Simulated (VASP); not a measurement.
# PrHRh3 (Pm) in VASP: single point with PBE

Aim: the single point of PrHRh3 with PBE.

Program: VASP 6.6.1. These are calculated values, not measurements. Logs are shortened: lines on timing, memory, paths and dates and some standing lists are left out, and cuts for length are marked.

**1. The cell of the first run**

The structure is monoclinic, space group Pm (No. 6). The conventional cell has a = 4.168 Å, b = 4.168 Å, c = 4.169 Å, α = 90.00°, β = 90.02°, γ = 90.00°. Pr (site symmetry m) has 12 Rh at 2.94 to 2.95 Å and 8 H at 3.43 to 3.79 Å within 3.9 Å. Within 2.5 Å of H (site symmetry m) lie 6 Rh at 1.91 to 2.27 Å. Rh (site symmetry m) has 2 H at 2.10 Å within 2.8 Å. Rh (site symmetry m) has 2 H at 1.91 to 2.27 Å within 2.5 Å. Within 2.6 Å of Rh (site symmetry m) lie 2 H at 1.96 to 2.23 Å.

The cell was generated, and may not be a known phase.

**2. Single point, PBE**

Input file INCAR:

```
SYSTEM = PrHRh3
PREC = Accurate
ENCUT = 500
EDIFF = 1E-6
ISMEAR = 0
SIGMA = 0.2
LREAL = .False.
LASPH = .True.
NELM = 200
ALGO = Normal
ISIF = 2
LWAVE = .False.
LCHARG = .True.
GGA = PE
LELF = .True.
LVHAR = .True.
NBANDS = 36
GGA_COMPAT = .False.
LMAXMIX = 6
```

Input file KPOINTS:

```
regular mesh
0
Gamma
  4 4 4
  0 0 0
```

Input file POSCAR:

```
PrHRh3
1.0
    4.1689870908      0.0000000000      0.0008403111
    0.0000000000      4.1675660625      0.0000000000
   -0.0022868668      0.0000000000      4.1683424231
Pr H Rh
1 1 3
Direct
    0.9960146707      0.0000000000      0.0039488171
    0.4525045526      0.5000000000      0.4714771217
    0.4974158967      0.0000000000      0.5050075752
    0.9965972343      0.5000000000      0.5050832104
    0.4974646757      0.5000000000      1.0044813056
```

Potentials or basis: VASP PAW PBE potentials, release 64 (Pr_3, H, Rh_pv), 4f in core.

Run with:

```console
cat potpaw_PBE.64/Pr_3/POTCAR potpaw_PBE.64/H/POTCAR potpaw_PBE.64/Rh_pv/POTCAR > POTCAR
mpirun -np 1 vasp_std > vasp.out
```

OUTCAR:

```text
SYSTEM = PrHRh3
   PREC = Accurate
   ENCUT = 500
   EDIFF = 1E-6
   ISMEAR = 0
   LREAL = .False.
   LASPH = .True.
   NELM = 200
   ISIF = 2
   GGA = PE

 ion  position               nearest neighbor table
   1  0.996  0.000  0.004-   3 2.94   5 2.94   5 2.94   4 2.94   4 2.94   3 2.95   3 2.95   4 2.95
                             4 2.95   5 2.95   5 2.95   3 2.95
   2  0.453  0.500  0.471-   4 1.91   5 1.96   3 2.10   3 2.10
   3  0.497  0.000  0.505-   2 2.10   2 2.10   1 2.94   4 2.95   4 2.95   5 2.95   5 2.95   1 2.95
                             5 2.95   5 2.95   1 2.95   4 2.95   4 2.95   1 2.95
   4  0.997  0.500  0.505-   2 1.91   1 2.94   1 2.94   5 2.94   3 2.95   3 2.95   5 2.95   5 2.95
                             3 2.95   3 2.95   1 2.95   1 2.95   5 2.95
   5  0.497  0.500  0.004-   2 1.96   1 2.94   1 2.94   4 2.94   3 2.95   3 2.95   4 2.95   4 2.95
                             3 2.95   3 2.95   1 2.95   1 2.95   4 2.95

  LATTYP: Found a simple monoclinic cell.
 ALAT       =     4.1683430504
 B/A-ratio  =     0.9998135979
 C/A-ratio  =     1.0001545278
 COS(beta)  =    -0.0003470649

  Lattice vectors:

 A1 = (  -0.0022868668,   0.0000000000,   4.1683424231)
 A2 = (   0.0000000000,  -4.1675660625,   0.0000000000)
 A3 = (   4.1689870908,   0.0000000000,   0.0008403111)

Analysis of symmetry for initial positions (statically):
=====================================================================
 Subroutine PRICEL returns:
 Original cell was already a primitive cell.

 Routine SETGRP: Setting up the symmetry group for a
 simple monoclinic supercell.

 Subroutine GETGRP returns: Found  2 space group operations
 (whereof  2 operations were pure point group operations)
 out of a pool of  4 trial point group operations.

The static configuration has the point symmetry C_1h.

Analysis of symmetry for dynamics (positions and initial velocities):
=====================================================================
 Subroutine PRICEL returns:
 Original cell was already a primitive cell.

 Routine SETGRP: Setting up the symmetry group for a
 simple monoclinic supercell.

 Subroutine GETGRP returns: Found  2 space group operations
 (whereof  2 operations were pure point group operations)
 out of a pool of  4 trial point group operations.

The dynamic configuration has the point symmetry C_1h.

 Subroutine INISYM returns: Found  2 space group operations
 (whereof  2 operations are pure point group operations),
 and found     1 'primitive' translations

----------------------------------------------------------------------------------------

                                     Primitive cell

  volume of cell :      72.4230

  direct lattice vectors                    reciprocal lattice vectors
     4.168987091  0.000000000  0.000840311     0.239866391  0.000000000  0.000131597
     0.000000000  4.167566062  0.000000000     0.000000000  0.239948206  0.000000000
    -0.002286867  0.000000000  4.168342423    -0.000048356  0.000000000  0.239903489

  length of vectors
     4.168987175  4.167566062  4.168343050     0.239866428  0.239948206  0.239903494

  position of ions in fractional coordinates (direct lattice)
     0.996014671  0.000000000  0.003948817
     0.452504553  0.500000000  0.471477122
     0.497415897  0.000000000  0.505007575
     0.996597234  0.500000000  0.505083210
     0.497464676  0.500000000  0.004481306

  ion indices of the primitive-cell ions
   primitive index   ion index
                 1           1
                 2           2
                 3           3
                 4           4
                 5           5

----------------------------------------------------------------------------------------

 KPOINTS: regular mesh

Automatic generation of k-mesh.
 Grid dimensions read from file:
 generate k-points for:    4    4    4

 Generating k-lattice:

  Cartesian coordinates                     Fractional coordinates (reciprocal lattice)
     0.059966598  0.000000000  0.000032899     0.250000000  0.000000000  0.000000000
     0.000000000  0.059987051  0.000000000     0.000000000  0.250000000  0.000000000
    -0.000012089  0.000000000  0.059975872     0.000000000  0.000000000  0.250000000

  Length of vectors
     0.059966607  0.059987051  0.059975873

  Shift w.r.t. Gamma in fractional coordinates (k-lattice)
     0.000000000  0.000000000  0.000000000

 Subroutine IBZKPT returns following result:
 ===========================================

 Found     30 irreducible k-points:

 Following reciprocal coordinates:
            Coordinates               Weight
  0.000000  0.000000  0.000000      1.000000
  0.250000  0.000000  0.000000      2.000000
  0.500000  0.000000  0.000000      1.000000
  0.000000  0.250000  0.000000      2.000000
  0.250000  0.250000  0.000000      4.000000
  0.500000  0.250000  0.000000      2.000000
[... 16 lines left out ...]
  0.250000  0.000000  0.500000      2.000000
  0.500000  0.000000  0.500000      1.000000
 [... further k-points ...]
   k-points           NKPTS =     30   k-points in BZ     NKDIM =     30   number of bands    NBANDS=     36
   number of dos      NEDOS =    301   number of ions     NIONS =      5
   total plane-waves  NPLWV =  27000
   dimension x,y,z NGX =    30 NGY =   30 NGZ =   30
   dimension x,y,z NGXF=    60 NGYF=   60 NGZF=   60
   ions per type =               1   1   3
   NGX,Y,Z   is equivalent  to a cutoff of  11.96, 11.97, 11.96 a.u.
   NGXF,Y,Z  is equivalent  to a cutoff of  23.93, 23.93, 23.93 a.u.
 SYSTEM =  PrHRh3
   PREC   = accura    normal or accurate (medium, high low for compatibility)
   ISTART =      0    job   : 0-new  1-cont  2-samecut
   ICHARG =      2    charge: 1-file 2-atom 10-const
   ISPIN  =      1    spin polarized calculation?
   LNONCOLLINEAR =      F non collinear calculations
   LSORBIT =      F    spin-orbit coupling
   LASPH  =      T    aspherical Exc in radial PAW
   ENCUT  =  500.0 eV  36.75 Ry    6.06 a.u.   7.60  7.60  7.60*2*pi/ulx,y,z
   NELM   =    200;   NELMIN=  2; NELMDL= -5     # of ELM steps
   EDIFF  = 0.1E-05   stopping-criterion for ELM
   LREAL  =      F    real-space projection
   EDIFFG = 0.1E-04   stopping-criterion for IOM
   NSW    =      0    number of steps for IOM
   IBRION =     -1    ionic relax: 0-MD 1-quasi-New 2-CG
   NFREE  =      0    steps in history (QN), initial steepest desc. (CG)
   ISIF   =      2    stress and relaxation
   ISYM   =      2    0-nonsym 1-usesym 2-fastsym
   POTIM  = 0.5000    time-step for ionic-motion
   TEBEG  =    0.0;   TEEND  =   0.0 temperature during run
   PSTRESS=    0.0 pullay stress
   NELECT =      57.0000    total number of electrons
   NUPDOWN=      -1.0000    fix difference up-down
   EMIN   =  10.00;   EMAX   =-10.00  energy-range for DOS
   EFERMI =   0.00;   METHOD = LEGACY
   ISMEAR =     0;   SIGMA  =   0.20  broadening in eV -4-tet -1-fermi 0-gaus
   EFERMI_NEDOS =   21; number of points for ismear=-14 and -15
   IALGO  =     38    algorithm
   IMIX   =      4    mixing-type and parameters
     AMIX     =   0.40;   BMIX     =  1.00
     AMIX_MAG =   1.60;   BMIX_MAG =  1.00
  volume/ion in A,a.u.               =      14.48        97.75
  Fermi-wavevector in a.u.,A,eV,Ry     =   1.511498  2.856317 31.084233  2.284627
  Thomas-Fermi vector in A             =   2.621547
   LORBIT       =      0    0 simple, 1 ext, 2 COOP (PROOUT), +10 PAW based schemes
   GGA     = PE    functional components
   LHFCALC =     F    Hartree Fock is set to
   AEXX    =    0.0000 exact exchange contribution
   IVDW    =     0    specifies the selected vdW correction
   LEPSILON=     F    determine dielectric tensor
   LRPA    =     F    only Hartree local field effects (RPA)
 non-spin polarized calculation
 Gauss-broadening in eV      SIGMA  =   0.20
  energy-cutoff  :      500.00
  volume of cell :       72.42
 maximum number of plane-waves:      1856
   NGX = 15   NGY = 15   NGZ = 15

 number of electron      56.9999995 magnetization

 Free energy of the ion-electron system (eV)
  ---------------------------------------------------
  ext. energy  EPLUGINS =         0.00000000
  ---------------------------------------------------
  free energy    TOTEN  =       -31.56632370 eV

  energy without entropy =      -31.48793459  energy(sigma->0) =      -31.52712915

 E-fermi :   8.1680     XC(G=0): -12.5954

 val. band max:        8.1423901530   @ k =   0.2500   0.0000   0.0000
 cond. band min:       8.2249246562   @ k =   0.5000   0.2500   0.2500
 fundamental gap:      0.0825345032
 Fermi energy:         8.1679833761

 k-point     1 :       0.0000    0.0000    0.0000
  band No.  band energies     occupation
      1     -37.7219      2.00000
      2     -37.7082      2.00000
      3     -37.6963      2.00000
      4     -37.5054      2.00000
      5     -37.5042      2.00000
      6     -37.5019      2.00000
[... 28 lines left out ...]
     35      15.0343      0.00000
     36      15.0364      0.00000

 k-point     2 :       0.2500    0.0000    0.0000
  band No.  band energies     occupation
      1     -37.7025      2.00000
      2     -37.6951      2.00000
      3     -37.6834      2.00000
      4     -37.5132      2.00000
      5     -37.5120      2.00000
      6     -37.5063      2.00000
[... 28 lines left out ...]
     35      14.8378      0.00000
     36      14.9453      0.00000

 k-point     3 :       0.5000    0.0000    0.0000
  band No.  band energies     occupation
      1     -37.6831      2.00000
      2     -37.6730      2.00000
      3     -37.6683      2.00000
      4     -37.5378      2.00000
      5     -37.5238      2.00000
      6     -37.5232      2.00000
[... 28 lines left out ...]
     35      14.6230      0.00000
     36      14.6741      0.00000
[... 742 lines left out ...]
 k-point    23 :       0.2500    0.0000    0.5000
  band No.  band energies     occupation
      1     -37.7324      2.00000
      2     -37.6546      2.00000
      3     -37.6128      2.00000
      4     -37.5867      2.00000
      5     -37.5183      2.00000
      6     -37.5163      2.00000
[... 28 lines left out ...]
     35      13.0813      0.00000
     36      13.3585      0.00000

 k-point    24 :       0.5000    0.0000    0.5000
  band No.  band energies     occupation
      1     -37.7520      2.00000
      2     -37.6363      2.00000
      3     -37.6114      2.00000
      4     -37.5782      2.00000
      5     -37.5228      2.00000
      6     -37.5185      2.00000
[... 28 lines left out ...]
     35      12.4079      0.00000
     36      13.0164      0.00000

 [... further k-points ...]

------------------------ aborting loop because EDIFF is reached ----------------------------------------

  FORCE on cell =-STRESS in cart. coord.  units (eV):
  Direction    XX          YY          ZZ          XY          YZ          ZX
  --------------------------------------------------------------------------------------
  -------------------------------------------------------------------------------------
  Total        0.1434894      0.0376672      0.0929819      0.0000000      0.0000000      0.0125401
  in kB        3.1743437      0.8332918      2.0569908      0.0000000      0.0000000      0.2774179
  external PRESSURE =       2.0215421 kB  Pullay stress =       0.0000000 kB

 VOLUME and BASIS-vectors are now :
 -----------------------------------------------------------------------------
  energy-cutoff  :      500.00
  volume of cell :       72.42
      direct lattice vectors                 reciprocal lattice vectors
     4.168987091  0.000000000  0.000840311     0.239866391  0.000000000  0.000131597
     0.000000000  4.167566062  0.000000000     0.000000000  0.239948206  0.000000000
    -0.002286867  0.000000000  4.168342423    -0.000048356  0.000000000  0.239903489

 POSITION                                       TOTAL-FORCE (eV/Angst)
 -----------------------------------------------------------------------------------
      4.15236      0.00000      0.01730         0.009036      0.000000      0.007216
      1.88541      2.08378      1.96566         0.013302      0.000000     -0.010628
      2.07257      0.00000      2.10546         0.013577      0.000000      0.011993
      4.15365      2.08378      2.10620        -0.046626      0.000000      0.008322
      2.07391      2.08378      0.01910         0.010711      0.000000     -0.016902
 -----------------------------------------------------------------------------------
    total drift:                               -0.000681      0.000000      0.000529

  FREE ENERGIE OF THE ION-ELECTRON SYSTEM (eV)
  ---------------------------------------------------
  free  energy   TOTEN  =       -31.5663237040 eV

  energy  without entropy=      -31.4879345889  energy(sigma->0) =      -31.52712915
```

It took 54 s on 1 thread of Intel Xeon Platinum 8488C (Sapphire Rapids), shared host; peak memory 0.21 GiB.

What came out:

```yaml
Free_energy: -31.5663 eV
Pressure: 0.2 GPa
Largest_force: 0.047 eV/Å
Band_gap_on_the_k_mesh: zero (an odd number of electrons rules out a gap without spin polarisation)
```

Forces in eV/Å, atoms in the order of the input:
```
Pr   0.009  0.000  0.007
H    0.013  0.000 -0.011
Rh   0.014  0.000  0.012
Rh  -0.047  0.000  0.008
Rh   0.011  0.000 -0.017
```

Levels at points of the mesh, in eV from the Fermi level:
```
           k point  band 26  band 27  band 28  band 29  band 30  band 31
(0.00, 0.00, 0.00)     0.40     0.66     0.67     0.67     3.26     3.60
(0.50, 0.00, 0.00)    -0.88    -0.88    -0.83    -0.26     0.67     2.35
(0.00, 0.50, 0.00)    -0.89    -0.88    -0.84    -0.29     0.66     2.34
(0.50, 0.50, 0.00)    -1.31    -1.29    -0.82    -0.73    -0.54     2.65
(0.00, 0.00, 0.50)    -0.88    -0.88    -0.83    -0.27     0.67     2.34
(0.50, 0.00, 0.50)    -1.32    -1.30    -0.82    -0.74    -0.55     2.63
(0.00, 0.50, 0.50)    -1.31    -1.29    -0.81    -0.73    -0.54     2.69
(0.50, 0.50, 0.50)    -1.27     0.40     0.40     0.40     2.99     3.00
```

Caveat: the k points lie up to 0.38 Å⁻¹ apart, too coarse for converged energies and pressures of a metal; spin-orbit coupling is left out, which moves the levels of the heavy elements; the 4f electrons are frozen in the core, so they carry no moment and show no levels.

The gap in the log of VASP goes by the Fermi energy; the results here count the filled bands.